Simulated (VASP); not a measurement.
Wanted: the native input for a VASP 6.6.1 run.

```
Task                   : single point
Functional             : PBE
Potentials or basis    : VASP PAW PBE potentials, release 64 (Si, N)
Cutoff                 : 520 eV
k mesh                 : 1 × 1 × 1
Occupations            : fermi-dirac, width 0.01 eV
Spin                   : no spin polarisation
Dipole correction      : no
Further INCAR settings : ALGO = Normal; EDIFF = 1e-06; NBANDS = 81
```

The structure of Si11N16 (a cell with a defect) (vacancy hop of Si in the basal plane) lies in POSCAR:

```
Si11N16
1.0
    7.6639217100      0.0000000000      0.0000000000
   -3.8319608600      6.6371509000      0.0000000000
    0.0000000000      0.0000000000      5.8525451500
Si N
11 16
Direct
    0.2087750198      0.8157962779      0.3674994289
    0.4133362694      0.2270249724      0.1297010071
    0.8118081269      0.5953040784      0.1374875339
    0.1958301198      0.4116092946      0.3717199858
    0.5959719255      0.7757937220      0.3766450226
    0.7957185198      0.1785353411      0.1242107462
    0.1838122452      0.8049238416      0.8631521621
    0.6206885688      0.4714198980      0.6966193161
    0.2001631004      0.4146238411      0.8719198006
    0.5894319460      0.7842291186      0.8829531200
    0.7951789127      0.1776646362      0.6204152052
    0.3345326483      0.6780987909      0.3671566720
    0.6770354851      0.3256938154      0.1314436677
    0.9572887806      0.6468897671      0.3711805624
    0.2754432660      0.9645465496      0.1138364563
    0.6766492489      0.7210175077      0.1271846660
    0.3829342643      0.3508567208      0.3593052161
    0.0552437745      0.3226045380      0.1189176644
    0.7291264232      0.0366991807      0.3731373179
    0.3243082783      0.6773522356      0.8805271669
    0.6379433155      0.2772052388      0.5986472398
    0.9158316246      0.6283824284      0.8709209189
    0.2371826900      0.9350491037      0.6168709352
    0.6421352814      0.6991239268      0.6331156625
    0.4039088830      0.3609862177      0.8842094964
    0.0572353245      0.3264049639      0.6248290114
    0.7185672080      0.0430345798      0.8733460177
```

One way to write it, as run:

INCAR

```
PREC = Accurate ; ENCUT = 520
EDIFF = 1E-6 ; ISMEAR = -1
SIGMA = 0.01 ; LREAL = F
LASPH = T ; NELM = 120
ALGO = Normal ; ISIF = 2
LWAVE = F ; LCHARG = F
GGA = PE ; NBANDS = 81
GGA_COMPAT = F
```

KPOINTS

```
regular mesh
0
Gamma
  1 1 1
```

Potentials or basis: VASP PAW PBE potentials, release 64 (Si, N).

The run is started by

```console
$ cat potpaw_PBE.64/Si/POTCAR potpaw_PBE.64/N/POTCAR > POTCAR
$ mpirun -np 1 vasp_gam > vasp.out
```

Results of the run:

The pressure is 1.1 GPa and the largest force is 0.022 eV/Å. The band gap on the k mesh is 0.29 eV.

Caveat: the k points lie up to 1.07 Å⁻¹ apart.

It took 73 s on 1 thread of Intel(R) Xeon(R) Platinum 8259CL CPU @ 2.50GHz (Skylake/Cascade Lake), with other jobs on the host, peak memory 0.39 GiB.
